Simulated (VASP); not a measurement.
# LaCuBr3 (I4mm) in VASP: single point with PBE

Aim: the single point of LaCuBr3 with PBE.

Everything below comes from runs of VASP 6.6.1. Logs are shortened: lines on timing, memory, paths and dates and some standing lists are left out, and cuts for length are marked.

### Step 1. The cell of the first run

Symmetry: I4mm, No. 107, tetragonal system. The conventional cell has a = 4.855 Å, b = 4.855 Å, c = 11.841 Å, α = 90.00°, β = 90.00°, γ = 90.00°. La (site symmetry 4mm) has 5 Cu at 3.69 to 4.58 Å and 13 Br at 3.71 to 4.52 Å and 4 La at 4.85 Å within 4.9 Å. Cu (site symmetry 4mm) has 5 Br at 2.74 to 2.92 Å and 4 La at 3.69 Å within 3.7 Å. Within 3.9 Å of Br (site symmetry 2mm) lie 6 Br at 2.88 to 3.43 Å and 2 Cu at 2.92 Å and 4 La at 3.82 to 3.84 Å. Br (site symmetry 4mm) has 1 Cu at 2.74 Å and 4 Br at 2.88 Å and 4 La at 3.71 Å within 3.8 Å.

### Step 2. Single point, PBE

Contents of POSCAR:

```
LaCuBr3
1.0
    0.0000000000      4.8549420000      0.0000000000
    4.8549420000      0.0000000000      0.0000000000
    2.4274710000      2.4274710000     -5.9207460000
La Cu Br
1 1 3
Direct
    0.1336000000      0.1336000000      0.7328000000
    0.5204000000      0.5204000000      0.9592000000
    0.8827000000      0.3827000000      0.2346000000
    0.3827000000      0.8827000000      0.2346000000
    0.7515000000      0.7515000000      0.4970000000
```

Contents of INCAR.step1:

```
PREC = Accurate
ENCUT = 520
EDIFF = 1E-6
ISMEAR = -1
SIGMA = 0.1
LREAL = False
LASPH = True
NELM = 60
ALGO = Normal
ISIF = 2
LWAVE = False
LCHARG = True
LMAXMIX = 6
GGA = PE
NBANDS = 30
```

Contents of KPOINTS.step1:

```
regular mesh
0
Gamma
  8 8 8
```

Contents of INCAR.step2:

```
PREC = Accurate
ENCUT = 520
EDIFF = 1E-6
ISMEAR = -5
SIGMA = 0.1
LREAL = False
LASPH = True
NELM = 60
ALGO = Normal
ISIF = 2
LWAVE = False
LCHARG = False
LMAXMIX = 6
GGA = PE
LORBIT = 11
NBANDS = 30
NEDOS = 2001
ICHARG = 11
```

Contents of KPOINTS.step2:

```
regular mesh
0
Gamma
  12 12 12
```

Potentials or basis: VASP PAW PBE potentials, release 64 (La, Cu, Br).

The run is started by

```console
$ cat potpaw_PBE.64/La/POTCAR potpaw_PBE.64/Cu/POTCAR potpaw_PBE.64/Br/POTCAR > POTCAR
$ cp INCAR.step1 INCAR
$ cp KPOINTS.step1 KPOINTS
$ mpirun -np 1 vasp_std > vasp.out
$ cp INCAR.step2 INCAR
$ cp KPOINTS.step2 KPOINTS
$ mpirun -np 1 vasp_std > vasp.out
```

OUTCAR:

```text
PREC = Accurate
   ENCUT = 520
   EDIFF = 1E-6
   ISMEAR = -5
   LREAL = False
   LASPH = True
   NELM = 60
   ISIF = 2
   GGA = PE
   LORBIT = 11
   ICHARG = 11

 ion  position               nearest neighbor table
   1  0.134  0.134  0.733-
   2  0.520  0.520  0.959-   5 2.74
   3  0.883  0.383  0.235-
   4  0.383  0.883  0.235-
   5  0.752  0.752  0.497-   2 2.74

  LATTYP: Found a body centered tetragonal cell.
 ALAT       =     4.8549420000
 C/A-ratio  =     2.4390594162

  Lattice vectors:

 A1 = (  -2.4274710000,   2.4274710000,   5.9207460000)
 A2 = (   2.4274710000,  -2.4274710000,   5.9207460000)
 A3 = (   2.4274710000,   2.4274710000,  -5.9207460000)

Analysis of symmetry for initial positions (statically):
=====================================================================
 Subroutine PRICEL returns:
 Original cell was already a primitive cell.

 Routine SETGRP: Setting up the symmetry group for a
 body centered tetragonal supercell.

 Subroutine GETGRP returns: Found  8 space group operations
 (whereof  8 operations were pure point group operations)
 out of a pool of 16 trial point group operations.

The static configuration has the point symmetry C_4v.

Analysis of symmetry for dynamics (positions and initial velocities):
=====================================================================
 Subroutine PRICEL returns:
 Original cell was already a primitive cell.

 Routine SETGRP: Setting up the symmetry group for a
 body centered tetragonal supercell.

 Subroutine GETGRP returns: Found  8 space group operations
 (whereof  8 operations were pure point group operations)
 out of a pool of 16 trial point group operations.

The dynamic configuration has the point symmetry C_4v.

 Subroutine INISYM returns: Found  8 space group operations
 (whereof  8 operations are pure point group operations),
 and found     1 'primitive' translations

----------------------------------------------------------------------------------------

                                     Primitive cell

  volume of cell :     139.5547

  direct lattice vectors                    reciprocal lattice vectors
     0.000000000  4.854942000  0.000000000     0.000000000  0.205975684  0.084448818
     4.854942000  0.000000000  0.000000000     0.205975684  0.000000000  0.084448818
     2.427471000  2.427471000 -5.920746000     0.000000000  0.000000000 -0.168897636

  length of vectors
     4.854942000  4.854942000  6.844009359     0.222615330  0.222615330  0.168897636

  position of ions in fractional coordinates (direct lattice)
     0.133600000  0.133600000  0.732800000
     0.520400000  0.520400000  0.959200000
     0.882700000  0.382700000  0.234600000
     0.382700000  0.882700000  0.234600000
     0.751500000  0.751500000  0.497000000

  ion indices of the primitive-cell ions
   primitive index   ion index
                 1           1
                 2           2
                 3           3
                 4           4
                 5           5

----------------------------------------------------------------------------------------

 KPOINTS: regular mesh

Automatic generation of k-mesh.
 Grid dimensions read from file:
 generate k-points for:   12   12   12

 Generating k-lattice:

  Cartesian coordinates                     Fractional coordinates (reciprocal lattice)
     0.000000000  0.017164640  0.007037401     0.083333333  0.000000000  0.000000000
     0.017164640  0.000000000  0.007037401     0.000000000  0.083333333  0.000000000
     0.000000000  0.000000000 -0.014074803     0.000000000  0.000000000  0.083333333

  Length of vectors
     0.018551278  0.018551278  0.014074803

  Shift w.r.t. Gamma in fractional coordinates (k-lattice)
     0.000000000  0.000000000  0.000000000

 TETIRR: Found   4878 inequivalent tetrahedra from    10368

 Subroutine IBZKPT returns following result:
 ===========================================

 Found    163 irreducible k-points:

 Following reciprocal coordinates:
            Coordinates               Weight
  0.000000  0.000000  0.000000      1.000000
  0.083333  0.000000  0.000000      8.000000
  0.166667  0.000000  0.000000      8.000000
  0.250000  0.000000  0.000000      8.000000
  0.333333  0.000000  0.000000      8.000000
  0.416667  0.000000 -0.000000      8.000000
[... 16 lines left out ...]
  0.500000  0.166667  0.000000     16.000000
 -0.416667  0.166667  0.000000     16.000000
 [... further k-points ...]
   k-points           NKPTS =    163   k-points in BZ     NKDIM =    163   number of bands    NBANDS=     30
   number of dos      NEDOS =   2001   number of ions     NIONS =      5
   total plane-waves  NPLWV =  69984
   dimension x,y,z NGX =    36 NGY =   36 NGZ =   54
   dimension x,y,z NGXF=    72 NGYF=   72 NGZF=  108
   ions per type =               1   1   3
   NGX,Y,Z   is equivalent  to a cutoff of  12.33, 12.33, 13.12 a.u.
   NGXF,Y,Z  is equivalent  to a cutoff of  24.65, 24.65, 26.23 a.u.
 SYSTEM =  unknown system
   PREC   = accura    normal or accurate (medium, high low for compatibility)
   ISTART =      0    job   : 0-new  1-cont  2-samecut
   ICHARG =     11    charge: 1-file 2-atom 10-const
   ISPIN  =      1    spin polarized calculation?
   LNONCOLLINEAR =      F non collinear calculations
   LSORBIT =      F    spin-orbit coupling
   LASPH  =      T    aspherical Exc in radial PAW
   ENCUT  =  520.0 eV  38.22 Ry    6.18 a.u.   9.03  9.03 12.73*2*pi/ulx,y,z
   NELM   =     60;   NELMIN=  2; NELMDL=  0     # of ELM steps
   EDIFF  = 0.1E-05   stopping-criterion for ELM
   LREAL  =      F    real-space projection
   EDIFFG = 0.1E-04   stopping-criterion for IOM
   NSW    =      0    number of steps for IOM
   IBRION =     -1    ionic relax: 0-MD 1-quasi-New 2-CG
   NFREE  =      0    steps in history (QN), initial steepest desc. (CG)
   ISIF   =      2    stress and relaxation
   ISYM   =      2    0-nonsym 1-usesym 2-fastsym
   POTIM  = 0.5000    time-step for ionic-motion
   TEBEG  =    0.0;   TEEND  =   0.0 temperature during run
   PSTRESS=    0.0 pullay stress
   NELECT =      43.0000    total number of electrons
   NUPDOWN=      -1.0000    fix difference up-down
   EMIN   =  10.00;   EMAX   =-10.00  energy-range for DOS
   EFERMI =   0.00;   METHOD = LEGACY
   ISMEAR =    -5;   SIGMA  =   0.10  broadening in eV -4-tet -1-fermi 0-gaus
   EFERMI_NEDOS =   21; number of points for ismear=-14 and -15
   IALGO  =     38    algorithm
   IMIX   =      4    mixing-type and parameters
     AMIX     =   0.40;   BMIX     =  1.00
     AMIX_MAG =   1.60;   BMIX_MAG =  1.00
  volume/ion in A,a.u.               =      27.91       188.35
  Fermi-wavevector in a.u.,A,eV,Ry     =   1.105731  2.089529 16.635041  1.222641
  Thomas-Fermi vector in A             =   2.242222
   LORBIT       =     11    0 simple, 1 ext, 2 COOP (PROOUT), +10 PAW based schemes
   GGA     = PE    functional components
   LHFCALC =     F    Hartree Fock is set to
   AEXX    =    0.0000 exact exchange contribution
   IVDW    =     0    specifies the selected vdW correction
   LEPSILON=     F    determine dielectric tensor
   LRPA    =     F    only Hartree local field effects (RPA)
 non-spin polarized calculation
 Fermi weights with tetrahedron method with Bloechl corrections
  energy-cutoff  :      520.00
  volume of cell :      139.55
 maximum number of plane-waves:      3792

 number of electron      42.9999992 magnetization

 Free energy of the ion-electron system (eV)
  ---------------------------------------------------
  ext. energy  EPLUGINS =         0.00000000
  ---------------------------------------------------
  free energy    TOTEN  =       -14.76390507 eV

  energy without entropy =      -14.76390507  energy(sigma->0) =      -14.76390507

 E-fermi :   5.2379     XC(G=0):  -9.2230

 val. band max:        5.2286672494   @ k =  -0.1667   0.0833   0.0000
 cond. band min:       5.2267235116   @ k =   0.5000   0.5000   0.0000
 fundamental gap:     -0.0019437378
 Fermi energy:         5.2379133759

 k-point     1 :       0.0000    0.0000    0.0000
  band No.  band energies     occupation
      1     -29.4159      2.00000
      2     -13.0678      2.00000
      3     -13.0438      2.00000
      4     -13.0438      2.00000
      5     -11.7745      2.00000
      6      -9.8691      2.00000
[... 22 lines left out ...]
     29       5.7313      0.00000
     30       5.7313      0.00000

 k-point     2 :       0.0833    0.0000    0.0000
  band No.  band energies     occupation
      1     -29.4158      2.00000
      2     -13.0688      2.00000
      3     -13.0496      2.00000
      4     -13.0434      2.00000
      5     -11.7502      2.00000
      6      -9.8909      2.00000
[... 22 lines left out ...]
     29       5.7358      0.00000
     30       5.8033      0.00000

 k-point     3 :       0.1667    0.0000    0.0000
  band No.  band energies     occupation
      1     -29.4154      2.00000
      2     -13.0769      2.00000
      3     -13.0595      2.00000
      4     -13.0424      2.00000
      5     -11.6816      2.00000
      6      -9.9682      2.00000
[... 22 lines left out ...]
     29       5.7414      0.00000
     30       5.8876      0.00000

 k-point     4 :       0.2500    0.0000    0.0000
  band No.  band energies     occupation
      1     -29.4149      2.00000
      2     -13.0972      2.00000
      3     -13.0619      2.00000
      4     -13.0409      2.00000
      5     -11.5815      2.00000
      6     -10.0902      2.00000
[... 22 lines left out ...]
     29       5.7395      0.00000
     30       6.0131      0.00000

 k-point     5 :       0.3333    0.0000    0.0000
  band No.  band energies     occupation
      1     -29.4144      2.00000
      2     -13.1182      2.00000
      3     -13.0615      2.00000
      4     -13.0394      2.00000
      5     -11.4689      2.00000
      6     -10.2272      2.00000
[... 22 lines left out ...]
     29       5.7423      0.00000
     30       6.0631      0.00000
[... 526 lines left out ...]
     29       5.7877      0.00000
     30       5.9288      0.00000

 k-point    22 :       0.4167    0.1667   -0.0000
  band No.  band energies     occupation
      1     -29.4135      2.00000
      2     -13.1237      2.00000
      3     -13.0603      2.00000
      4     -13.0540      2.00000
      5     -11.3022      2.00000
      6     -10.3313      2.00000
[... 22 lines left out ...]
     29       5.8393      0.00000
     30       5.9238      0.00000

 k-point    23 :       0.5000    0.1667    0.0000
  band No.  band energies     occupation
      1     -29.4134      2.00000
      2     -13.1287      2.00000
      3     -13.0576      2.00000
      4     -13.0535      2.00000
      5     -11.2657      2.00000
      6     -10.3787      2.00000
[... 22 lines left out ...]
     29       5.8562      0.00000
     30       5.9532      0.00000

 k-point    24 :      -0.4167    0.1667    0.0000
  band No.  band energies     occupation
      1     -29.4135      2.00000
      2     -13.1241      2.00000
      3     -13.0566      2.00000
      4     -13.0538      2.00000
      5     -11.3070      2.00000
      6     -10.3343      2.00000
[... 22 lines left out ...]
     29       5.8335      0.00000
     30       6.0064      0.00000

 [... further k-points ...]

------------------------ aborting loop because EDIFF is reached ----------------------------------------

  FORCE on cell =-STRESS in cart. coord.  units (eV):
  Direction    XX          YY          ZZ          XY          YZ          ZX
  --------------------------------------------------------------------------------------
  -------------------------------------------------------------------------------------
  Total       -0.1430447     -0.1430447     -7.2906376      0.0000000      0.0000000      0.0000000
  in kB       -1.6422449     -1.6422449    -83.7011778      0.0000000      0.0000000      0.0000000
  external PRESSURE =     -28.9952225 kB  Pullay stress =       0.0000000 kB

 VOLUME and BASIS-vectors are now :
 -----------------------------------------------------------------------------
  energy-cutoff  :      520.00
  volume of cell :      139.55
      direct lattice vectors                 reciprocal lattice vectors
     0.000000000  4.854942000  0.000000000     0.000000000  0.205975684  0.084448818
     4.854942000  0.000000000  0.000000000     0.205975684  0.000000000  0.084448818
     2.427471000  2.427471000 -5.920746000     0.000000000  0.000000000 -0.168897636

 POSITION                                       TOTAL-FORCE (eV/Angst)
 -----------------------------------------------------------------------------------
      2.42747      2.42747     -4.33872         0.000000      0.000000     -0.209715
      4.85494      4.85494     -5.67918         0.000000      0.000000     -0.029068
      2.42747      4.85494     -1.38901        -0.000000      0.000000      2.277131
      4.85494      2.42747     -1.38901         0.000000     -0.000000      2.277131
      4.85494      4.85494     -2.94261         0.000000      0.000000     -4.315479
 -----------------------------------------------------------------------------------
    total drift:                                0.000035      0.000035     -0.012963

  FREE ENERGIE OF THE ION-ELECTRON SYSTEM (eV)
  ---------------------------------------------------
  free  energy   TOTEN  =       -14.7639050703 eV

  energy  without entropy=      -14.7639050703  energy(sigma->0) =      -14.76390507

 total charge

# of ion       s       p       d       f       tot
--------------------------------------------------
    1        1.982   5.631   0.442   0.158   8.213
    2        0.327   0.132   9.292   0.000   9.751
    3        1.633   3.191   0.027   0.000   4.852
    4        1.633   3.191   0.027   0.000   4.852
    5        1.654   3.125   0.046   0.000   4.824
--------------------------------------------------
tot          7.230  15.269   9.834   0.158  32.491
```

Wall time 19 min (1 thread of Intel Xeon (Emerald Rapids), shared host); peak memory 0.81 GiB.

What came out:

```yaml
Valence_electrons_inside_the_program's_atomic_spheres: La 8.21; Cu 9.75; Br 4.85, 4.82 (each value once)
```

Caveat: spin-orbit coupling is left out, which moves the levels of the heavy elements; an odd number of electrons without spin polarisation forces a metal; a magnetic or distorted state may lie lower.
